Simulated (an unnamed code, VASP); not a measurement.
# HfN in VASP and in the unnamed code

```xyz
2
Lattice="0.0000 2.2341 2.2341 2.2341 0.0000 2.2341 2.2341 2.2341 0.0000" Properties=species:S:1:pos:R:3 pbc="T T T"
Hf    0.0000    0.0000    0.0000
N     2.2341    2.2341    2.2341
```

Alike in both runs: functional LDA; k mesh 16 × 16 × 16; occupations gaussian, width 0.1 eV; no spin polarisation.

The unnamed code relaxed the structure, and its values are those at the end. VASP's run is a single point on that final structure, the one shown.

```csv
,VASP,unnamed code
version,VASP 6.6.1,unnamed code
potentials or method,"VASP PAW LDA potentials, release 64 (Hf_pv, N), cutoff 600 eV","scalar-relativistic, plane waves, PAW"
valence electrons in the cell,15,31
```

|  | VASP | unnamed code | unnamed code less VASP |
| --- | --- | --- | --- |
| gap on the k mesh at the Fermi level (eV) | none | none | - |
| pressure (GPa) | -1.3 | 0.0 | +1.32 |

LDA's correlation is that of Perdew and Zunger in VASP and of Perdew and Wang (1992) in the unnamed code. A gap of «none» marks a metal or a gap that the smearing closes. VASP's potentials hold 15 valence electrons a cell and the unnamed code's 31, so a difference there can come from the potentials and not from the codes.

Neither program's run includes spin-orbit coupling.

Run times:

- unnamed code: 6.9 s of wall time on 4 threads of an AMD EPYC 7R13 (Zen 3), started by `dft run input.yaml --threads 4 --pin off --max-ram 66560MiB --backend cpu --events-out ev --progress --plain --runs-dir out`.

Each run was timed once on a host shared with other jobs, which can slow it. The unnamed code's time covers its whole relaxation, of 7 steps. The unnamed code was a development build. These times show the scale of the cost.
